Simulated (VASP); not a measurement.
# Sn2BiO8 (a cell with a defect) in VASP: further runs

Runs on Sn2BiO8 (a cell with a defect). Level: PBEsol. Tasks: single point.

All numbers are computed with VASP 6.6.1; they aren't measurements. Logs are shortened: lines on timing, memory, paths and dates and some standing lists are left out, and cuts for length are marked.

## (1) The cell of the first run

The cell holds a defect, 11 atoms: a = 4.769 Å, b = 4.769 Å, c = 6.424 Å, α = 90.00°, β = 90.00°, γ = 90.00°.

## (2) Single point, PBEsol, collinear spin, ferromagnetic start

INCAR reads:

```
PREC = Accurate
ENCUT = 520
EDIFF = 1E-6
ISMEAR = -1
SIGMA = 0.05
LREAL = False
LASPH = True
NELM = 150
ALGO = Normal
ISIF = 2
LWAVE = False
LCHARG = False
ISPIN = 2
MAGMOM = 0 0 0.333 0.333 0.333 0.333 0.333 0.333 0.333 0.333 0.333
LORBIT = 11
GGA = PS
NBANDS = 60
```

KPOINTS reads:

```
Automatic mesh
0
Gamma
  2 2 2
  0.5 0.5 0.5
```

POSCAR reads:

```
Sn2BiO8
1.0
    4.7690460000      0.0000000000      0.0000000000
    0.0000000000      4.7690460000      0.0000000000
    0.0000000000      0.0000000000      6.4242020000
Sn Bi O
2 1 8
Direct
    0.9976680000      0.0014940000      0.0005330000
    0.0022510000      0.0005860000      0.5000880000
    0.5065320000      0.4984850000      0.2496990000
    0.3110200000      0.3027180000      0.9942480000
    0.3120320000      0.2999170000      0.4952430000
    0.6959290000      0.6929510000      0.0010350000
    0.6918430000      0.6980170000      0.4973240000
    0.1977020000      0.8008440000      0.2526710000
    0.1971170000      0.8054680000      0.7553220000
    0.8109210000      0.1882140000      0.2485450000
    0.8026440000      0.1879190000      0.7522150000
```

Potentials or basis: VASP PAW PBE potentials, release 64 (Sn_d, Bi_d, O).

The run is started by

```bash
$ cat potpaw_PBE.64/Sn_d/POTCAR potpaw_PBE.64/Bi_d/POTCAR potpaw_PBE.64/O/POTCAR > POTCAR
$ mpirun -np 1 vasp_std > vasp.out
```

OUTCAR:

```text
PREC = Accurate
   ENCUT = 520
   EDIFF = 1E-6
   ISMEAR = -1
   LREAL = False
   LASPH = True
   NELM = 150
   ISIF = 2
   ISPIN = 2
   LORBIT = 11
   GGA = PS

 ion  position               nearest neighbor table
   1  0.998  0.001  0.001-  10 2.03  11 2.05   6 2.06   9 2.06   4 2.07   8 2.11   2 3.21   2 3.22
                             3 3.70   3 3.72   3 3.75   3 3.77
   2  0.002  0.001  0.500-   5 2.05  10 2.06   7 2.07   8 2.07  11 2.08   9 2.10   1 3.21   1 3.22
                             3 3.72   3 3.73   3 3.74   3 3.76
   3  0.507  0.498  0.250-   7 2.05   6 2.06   5 2.06   8 2.06  10 2.07   4 2.11   1 3.70   1 3.72
                             2 3.72   2 3.73   2 3.74   1 3.75   2 3.76   1 3.77
   4  0.311  0.303  0.994-   1 2.07   3 2.11
   5  0.312  0.300  0.495-   2 2.05   3 2.06
   6  0.696  0.693  0.001-   3 2.06   1 2.06
   7  0.692  0.698  0.497-   3 2.05   2 2.07
   8  0.198  0.801  0.253-   3 2.06   2 2.07   1 2.11
   9  0.197  0.805  0.755-   1 2.06   2 2.10
  10  0.811  0.188  0.249-   1 2.03   2 2.06   3 2.07
  11  0.803  0.188  0.752-   1 2.05   2 2.08

  LATTYP: Found a simple tetragonal cell.
 ALAT       =     4.7690460000
 C/A-ratio  =     1.3470622846

  Lattice vectors:

 A1 = (   4.7690460000,   0.0000000000,   0.0000000000)
 A2 = (   0.0000000000,   4.7690460000,   0.0000000000)
 A3 = (   0.0000000000,   0.0000000000,   6.4242020000)

Analysis of symmetry for initial positions (statically):
=====================================================================
 Subroutine PRICEL returns:
 Original cell was already a primitive cell.

 Routine SETGRP: Setting up the symmetry group for a
 simple tetragonal supercell.

 Subroutine GETGRP returns: Found  1 space group operations
 (whereof  1 operations were pure point group operations)
 out of a pool of 16 trial point group operations.

The static configuration has the point symmetry C_1 .

Analysis of symmetry for dynamics (positions and initial velocities):
=====================================================================
 Subroutine PRICEL returns:
 Original cell was already a primitive cell.

 Routine SETGRP: Setting up the symmetry group for a
 simple tetragonal supercell.

 Subroutine GETGRP returns: Found  1 space group operations
 (whereof  1 operations were pure point group operations)
 out of a pool of 16 trial point group operations.

The dynamic configuration has the point symmetry C_1 .

Analysis of structural, dynamic, and magnetic symmetry:
=====================================================================
 Subroutine PRICEL returns:
 Original cell was already a primitive cell.

 Routine SETGRP: Setting up the symmetry group for a
 simple tetragonal supercell.

 Subroutine GETGRP returns: Found  1 space group operations
 (whereof  1 operations were pure point group operations)
 out of a pool of 16 trial point group operations.

The overall configuration has the point symmetry C_1 .

 Subroutine INISYM returns: Found  1 space group operations
 (whereof  1 operations are pure point group operations),
 and found     1 'primitive' translations

----------------------------------------------------------------------------------------

                                     Primitive cell

  volume of cell :     146.1108

  direct lattice vectors                    reciprocal lattice vectors
     4.769046000  0.000000000  0.000000000     0.209685543  0.000000000  0.000000000
     0.000000000  4.769046000  0.000000000     0.000000000  0.209685543  0.000000000
     0.000000000  0.000000000  6.424202000     0.000000000  0.000000000  0.155661357

  length of vectors
     4.769046000  4.769046000  6.424202000     0.209685543  0.209685543  0.155661357

  position of ions in fractional coordinates (direct lattice)
     0.997668000  0.001494000  0.000533000
     0.002251000  0.000586000  0.500088000
     0.506532000  0.498485000  0.249699000
     0.311020000  0.302718000  0.994248000
     0.312032000  0.299917000  0.495243000
     0.695929000  0.692951000  0.001035000
     0.691843000  0.698017000  0.497324000
     0.197702000  0.800844000  0.252671000
     0.197117000  0.805468000  0.755322000
     0.810921000  0.188214000  0.248545000
     0.802644000  0.187919000  0.752215000

  ion indices of the primitive-cell ions
   primitive index   ion index
                 1           1
                 2           2
                 3           3
                 4           4
                 5           5
                 6           6
                 7           7
                 8           8
                 9           9
                10          10
                11          11

----------------------------------------------------------------------------------------

 KPOINTS: Automatic mesh

Automatic generation of k-mesh.
 Grid dimensions read from file:
 generate k-points for:    2    2    2

 Generating k-lattice:

  Cartesian coordinates                     Fractional coordinates (reciprocal lattice)
     0.104842771  0.000000000  0.000000000     0.500000000  0.000000000  0.000000000
     0.000000000  0.104842771  0.000000000     0.000000000  0.500000000  0.000000000
     0.000000000  0.000000000  0.077830678     0.000000000  0.000000000  0.500000000

  Length of vectors
     0.104842771  0.104842771  0.077830678

  Shift w.r.t. Gamma in fractional coordinates (k-lattice)
     0.500000000  0.500000000  0.500000000

 Subroutine IBZKPT returns following result:
 ===========================================

 Found      4 irreducible k-points:

 Following reciprocal coordinates:
            Coordinates               Weight
  0.250000  0.250000  0.250000      2.000000
 -0.250000  0.250000  0.250000      2.000000
 -0.250000 -0.250000  0.250000      2.000000
  0.250000 -0.250000  0.250000      2.000000
   k-points           NKPTS =      4   k-points in BZ     NKDIM =      4   number of bands    NBANDS=     60
   number of dos      NEDOS =    301   number of ions     NIONS =     11
   total plane-waves  NPLWV =  62208
   dimension x,y,z NGX =    36 NGY =   36 NGZ =   48
   dimension x,y,z NGXF=    72 NGYF=   72 NGZF=   96
   ions per type =               2   1   8
   NGX,Y,Z   is equivalent  to a cutoff of  12.55, 12.55, 12.42 a.u.
   NGXF,Y,Z  is equivalent  to a cutoff of  25.10, 25.10, 24.84 a.u.
 SYSTEM =  unknown system
   PREC   = accura    normal or accurate (medium, high low for compatibility)
   ISTART =      0    job   : 0-new  1-cont  2-samecut
   ICHARG =      2    charge: 1-file 2-atom 10-const
   ISPIN  =      2    spin polarized calculation?
   LNONCOLLINEAR =      F non collinear calculations
   LSORBIT =      F    spin-orbit coupling
   LASPH  =      T    aspherical Exc in radial PAW
   ENCUT  =  520.0 eV  38.22 Ry    6.18 a.u.   8.87  8.87 11.94*2*pi/ulx,y,z
   NELM   =    150;   NELMIN=  2; NELMDL= -5     # of ELM steps
   EDIFF  = 0.1E-05   stopping-criterion for ELM
   LREAL  =      F    real-space projection
   EDIFFG = 0.1E-04   stopping-criterion for IOM
   NSW    =      0    number of steps for IOM
   IBRION =     -1    ionic relax: 0-MD 1-quasi-New 2-CG
   NFREE  =      0    steps in history (QN), initial steepest desc. (CG)
   ISIF   =      2    stress and relaxation
   ISYM   =      2    0-nonsym 1-usesym 2-fastsym
   POTIM  = 0.5000    time-step for ionic-motion
   TEBEG  =    0.0;   TEEND  =   0.0 temperature during run
   PSTRESS=    0.0 pullay stress
   NELECT =      91.0000    total number of electrons
   NUPDOWN=      -1.0000    fix difference up-down
   EMIN   =  10.00;   EMAX   =-10.00  energy-range for DOS
   EFERMI =   0.00;   METHOD = LEGACY
   ISMEAR =    -1;   SIGMA  =   0.05  broadening in eV -4-tet -1-fermi 0-gaus
   EFERMI_NEDOS =   21; number of points for ismear=-14 and -15
   IALGO  =     38    algorithm
   IMIX   =      4    mixing-type and parameters
     AMIX     =   0.40;   BMIX     =  1.00
     AMIX_MAG =   1.60;   BMIX_MAG =  1.00
  volume/ion in A,a.u.               =      13.28        89.64
  Fermi-wavevector in a.u.,A,eV,Ry     =   1.398067  2.641963 26.593818  1.954590
  Thomas-Fermi vector in A             =   2.521261
   LORBIT       =     11    0 simple, 1 ext, 2 COOP (PROOUT), +10 PAW based schemes
   GGA     = PS    functional components
   LHFCALC =     F    Hartree Fock is set to
   AEXX    =    0.0000 exact exchange contribution
   IVDW    =     0    specifies the selected vdW correction
   LEPSILON=     F    determine dielectric tensor
   LRPA    =     F    only Hartree local field effects (RPA)
 spin polarized calculation
  energy-cutoff  :      520.00
  volume of cell :      146.11
 maximum number of plane-waves:      3933
   NGX = 17   NGY = 17   NGZ = 23

 number of electron      91.0000034 magnetization       2.9989719

 Free energy of the ion-electron system (eV)
  ---------------------------------------------------
  ext. energy  EPLUGINS =         0.00000000
  ---------------------------------------------------
  free energy    TOTEN  =       -61.76233773 eV

  energy without entropy =      -61.70904458  energy(sigma->0) =      -61.73569116

 E-fermi :   3.3455     XC(G=0): -10.6888

 val. band max:        3.3129223934   @ k =  -0.2500   0.2500   0.2500
 cond. band min:       3.3935278338   @ k =  -0.2500   0.2500   0.2500
 fundamental gap:      0.0806054404
 Fermi energy:         3.3454542435

 spin component 1

 k-point     1 :       0.2500    0.2500    0.2500
  band No.  band energies     occupation
      1     -18.7965      1.00000
      2     -18.6729      1.00000
      3     -18.0843      1.00000
      4     -18.0516      1.00000
      5     -18.0472      1.00000
      6     -17.3026      1.00000
[... 229 lines left out ...]
     56      13.6763      0.00000
     57      14.2979      0.00000
 Fermi energy:         3.3454542435

 spin component 2

 k-point     1 :       0.2500    0.2500    0.2500
  band No.  band energies     occupation
      1     -18.7794      1.00000
      2     -18.6287      1.00000
      3     -18.0931      1.00000
      4     -18.0602      1.00000
      5     -18.0571      1.00000
      6     -17.2140      1.00000
[... 229 lines left out ...]
     56      13.8038      0.00000
     57      14.4704      0.00000
 [bands above 57 left out]

------------------------ aborting loop because EDIFF is reached ----------------------------------------

  FORCE on cell =-STRESS in cart. coord.  units (eV):
  Direction    XX          YY          ZZ          XY          YZ          ZX
  --------------------------------------------------------------------------------------
  -------------------------------------------------------------------------------------
  Total        2.6456267      2.9974031      4.1571585     -2.8919626      0.2440387     -0.4840348
  in kB       29.0106148     32.8680180     45.5853145    -31.7118106      2.6760063     -5.3076833
  external PRESSURE =      35.8213158 kB  Pullay stress =       0.0000000 kB

 VOLUME and BASIS-vectors are now :
 -----------------------------------------------------------------------------
  energy-cutoff  :      520.00
  volume of cell :      146.11
      direct lattice vectors                 reciprocal lattice vectors
     4.769046000  0.000000000  0.000000000     0.209685543  0.000000000  0.000000000
     0.000000000  4.769046000  0.000000000     0.000000000  0.209685543  0.000000000
     0.000000000  0.000000000  6.424202000     0.000000000  0.000000000  0.155661357

 POSITION                                       TOTAL-FORCE (eV/Angst)
 -----------------------------------------------------------------------------------
      4.75792      0.00712      0.00342         0.438782     -0.327609     -0.233839
      0.01074      0.00279      3.21267         0.142626     -0.262192      0.625997
      2.41567      2.37730      1.60412        -0.288749     -0.145487     -0.275737
      1.48327      1.44368      6.38725        -0.345725     -0.322728      0.169030
      1.48809      1.43032      3.18154        -0.467834     -0.435238      0.219205
      3.31892      3.30472      0.00665         0.464256      0.382146     -0.240742
      3.29943      3.32888      3.19491         0.624788      0.461519      0.310596
      0.94285      3.81926      1.62321        -0.895006      0.821410     -0.256813
      0.94006      3.84131      4.85234        -0.275735      0.207145     -0.245955
      3.86732      0.89760      1.59670         0.378462     -0.273750      0.202180
      3.82785      0.89619      4.83238         0.224135     -0.105217     -0.273922
 -----------------------------------------------------------------------------------
    total drift:                                0.000768     -0.002036     -0.001042

  FREE ENERGIE OF THE ION-ELECTRON SYSTEM (eV)
  ---------------------------------------------------
  free  energy   TOTEN  =       -61.7623377317 eV

  energy  without entropy=      -61.7090445783  energy(sigma->0) =      -61.73569116

 total charge

# of ion       s       p       d       tot
------------------------------------------
    1        0.908   1.116  10.367  12.390
    2        0.905   1.091  10.351  12.347
    3        1.290   1.237  10.288  12.815
    4        1.590   3.290   0.000   4.880
    5        1.586   3.324   0.000   4.910
    6        1.588   3.321   0.000   4.908
    7        1.587   3.322   0.000   4.908
    8        1.570   3.459   0.000   5.029
    9        1.598   3.222   0.000   4.820
   10        1.570   3.481   0.000   5.051
   11        1.596   3.240   0.000   4.836
--------------------------------------------------
tot         15.787  30.102  31.006  76.895

 magnetization (x)

# of ion       s       p       d       tot
------------------------------------------
    1       -0.018  -0.026   0.012  -0.032
    2       -0.018  -0.025   0.010  -0.032
    3       -0.016  -0.022   0.007  -0.031
    4        0.005   0.348   0.000   0.352
    5        0.003   0.278   0.000   0.282
    6        0.004   0.292   0.000   0.296
    7        0.004   0.289   0.000   0.293
    8       -0.001   0.074   0.000   0.074
    9        0.007   0.629   0.000   0.636
   10       -0.001   0.055   0.000   0.054
   11        0.007   0.589   0.000   0.596
--------------------------------------------------
tot         -0.023   2.482   0.029   2.488
```

Wall time 2.2 min (1 thread of AMD EPYC 7R43 (Zen 3), shared host); peak memory 0.25 GiB.

Results:

```yaml
Free_energy: -61.7623 eV
Pressure: 3.6 GPa
Largest_force: 1.242 eV/Å
Band_gap_on_the_k_mesh: 0.08 eV
Net_moment: 3.00 μB per cell
Site_moments: Sn -0.03; Bi -0.03; O +0.35, +0.28, +0.30, +0.29, +0.07, +0.64, +0.05, +0.60 μB
Valence_electrons_inside_the_program's_atomic_spheres: Sn 12.39, 12.35; Bi 12.81; O 4.88, 4.91, 5.03, 4.82, 5.05, 4.84 (each value once)
```

Forces in eV/Å, atoms in the order of the input:
```
Sn   0.439 -0.328 -0.234
Sn   0.143 -0.262  0.626
Bi  -0.289 -0.145 -0.276
O   -0.346 -0.323  0.169
O   -0.468 -0.435  0.219
O    0.464  0.382 -0.241
O    0.625  0.462  0.311
O   -0.895  0.821 -0.257
O   -0.276  0.207 -0.246
O    0.378 -0.274  0.202
O    0.224 -0.105 -0.274
```

Stress tensor (GPa, compression positive):
```
 2.90 -3.17 -0.53
-3.17  3.29  0.27
-0.53  0.27  4.56
```

Caveat: the k points lie up to 0.66 Å⁻¹ apart; the PAW data sets were made with another functional, which shifts forces and pressure a little; spin-orbit coupling is left out, which moves the levels of the heavy elements.

## (3) Single point, PBEsol, collinear spin, ferromagnetic start

INCAR reads:

```
SYSTEM = Sn2BiO8
ALGO = Normal
EDIFF = 1E-6
ENCUT = 520
GGA = PS
ISIF = 2
ISMEAR = -1
ISPIN = 2
LASPH = .True.
LCHARG = .False.
LORBIT = 11
LREAL = .False.
LWAVE = .False.
MAGMOM = 0 0 0.333 0.333 0.333 0.333 0.333 0.333 0.333 0.333 0.333
NBANDS = 60
NELECT = 89.0
NELM = 150
PREC = Accurate
SIGMA = 0.05
```

KPOINTS is that of step 2.

POSCAR is that of step 2.

Potentials or basis: VASP PAW PBE potentials, release 64 (Sn_d, Bi_d, O).

The run is started by

```bash
$ cat potpaw_PBE.64/Sn_d/POTCAR potpaw_PBE.64/Bi_d/POTCAR potpaw_PBE.64/O/POTCAR > POTCAR
$ mpirun -np 1 vasp_std > vasp.out
```

Run time: 2.5 min. Hardware: 1 thread of AMD EPYC 7R43 (Zen 3), shared host; peak memory 0.27 GiB.

Results (log left out):

```yaml
Free_energy: -67.9169 eV
Largest_force: 1.063 eV/Å
Net_moment: 5.00 μB per cell
Site_moments: Sn -0.04, -0.05; Bi -0.05; O +0.63, +0.56, +0.57, +0.18, +0.83, +0.13, +0.79 (each value once) μB
Valence_electrons_inside_the_program's_atomic_spheres: Sn 12.28, 12.23; Bi 12.71; O 4.78, 4.81, 4.96, 4.74, 4.99, 4.75 (each value once)
```

Forces in eV/Å, atoms in the order of the input:
```
Sn   0.374 -0.295  0.222
Sn   0.089 -0.223  0.238
Bi  -0.172 -0.272 -0.367
O   -0.138 -0.142 -0.349
O   -0.245 -0.294  0.692
O    0.273  0.229 -0.706
O    0.399  0.384  0.769
O   -0.751  0.727 -0.194
O    0.104 -0.129 -0.255
O    0.257 -0.229  0.228
O   -0.189  0.243 -0.277
```

Levels at points of the mesh, in eV from the Fermi level:
Spin up:
```
           k point  band 43  band 44  band 45  band 46  band 47  band 48  band 49  band 50  band 51  band 52
(0.25, 0.25, 0.25)    -1.02    -1.00    -0.92    -0.73    -0.64     2.47     5.21     6.29     7.99     8.07
```
Spin down:
| k point | band 40 | band 41 | band 42 | band 43 | band 44 | band 45 |
| --- | --- | --- | --- | --- | --- | --- |
| (0.25, 0.25, 0.25) | -0.17 | -0.11 | -0.08 | 0.07 | 0.20 | 0.36 |

Caveat: the k points lie up to 0.66 Å⁻¹ apart; the cell carries a net charge on a neutralising background, which shifts energy and pressure; the cell is charged against a uniform background, so pressure and absolute levels hang on convention; the PAW data sets were made with another functional, which shifts forces and pressure a little; spin-orbit coupling is left out, which moves the levels of the heavy elements.

## (4) Single point, PBEsol, collinear spin, ferromagnetic start

INCAR reads:

```
PREC = Accurate
ENCUT = 520
EDIFF = 1E-6
ISMEAR = -1
SIGMA = 0.05
LREAL = False
LASPH = True
NELM = 150
ALGO = Normal
ISIF = 2
LWAVE = False
LCHARG = False
ISPIN = 2
MAGMOM = 0 0 0.37 0.37 0.37 0.37 0.37 0.37 0.37 0.37 0.37
LORBIT = 11
GGA = PS
NBANDS = 60
```

KPOINTS is that of step 3.

POSCAR is that of step 3.

The run is started by

```bash
$ cat potpaw_PBE.64/Sn_d/POTCAR potpaw_PBE.64/Bi_d/POTCAR potpaw_PBE.64/O/POTCAR > POTCAR
$ mpirun -np 1 vasp_std > vasp.out
```

Run time: 2.2 min. Hardware: 1 thread of AMD EPYC 7R43 (Zen 3), shared host; peak memory 0.26 GiB.

The run converged. Its results:

```
Free energy                                           : -61.7623 eV
Pressure                                              : 3.6 GPa
Largest force                                         : 1.242 eV/Å
Band gap on the k mesh                                : 0.08 eV
Net moment                                            : 3.00 μB per cell
Site moments                                          : Sn -0.03; Bi -0.03; O +0.35, +0.28, +0.30, +0.29, +0.07, +0.64, +0.05, +0.60 μB
Valence electrons inside the program's atomic spheres : Sn 12.39, 12.35; Bi 12.81; O 4.88, 4.91, 5.03, 4.82, 5.05, 4.84 (each value once)
```

Forces in eV/Å, atoms in the order of the input:
```
Sn   0.439 -0.328 -0.234
Sn   0.142 -0.262  0.626
Bi  -0.289 -0.145 -0.276
O   -0.346 -0.323  0.169
O   -0.468 -0.435  0.219
O    0.464  0.382 -0.241
O    0.625  0.462  0.311
O   -0.895  0.821 -0.257
O   -0.276  0.207 -0.246
O    0.378 -0.274  0.202
O    0.224 -0.105 -0.274
```

Stress tensor (GPa, compression positive):
```
 2.90 -3.17 -0.53
-3.17  3.29  0.27
-0.53  0.27  4.56
```

Levels at points of the mesh, in eV from the valence-band top:
Spin up:
| k point | band 43 | band 44 | band 45 | band 46 | band 47 | band 48 | band 49 | band 50 | band 51 | band 52 |
| --- | --- | --- | --- | --- | --- | --- | --- | --- | --- | --- |
| (0.25, 0.25, 0.25) | -0.80 | -0.76 | -0.64 | -0.53 | -0.48 | 2.43 | 4.95 | 6.04 | 7.54 | 7.62 |
Spin down:
```
           k point  band 40  band 41  band 42  band 43  band 44  band 45  band 46  band 47  band 48  band 49
(0.25, 0.25, 0.25)    -0.43    -0.38    -0.30    -0.26    -0.08     0.13     0.21     0.43     2.78     5.27
```

Caveat: the k points lie up to 0.66 Å⁻¹ apart; the PAW data sets were made with another functional, which shifts forces and pressure a little; spin-orbit coupling is left out, which moves the levels of the heavy elements.
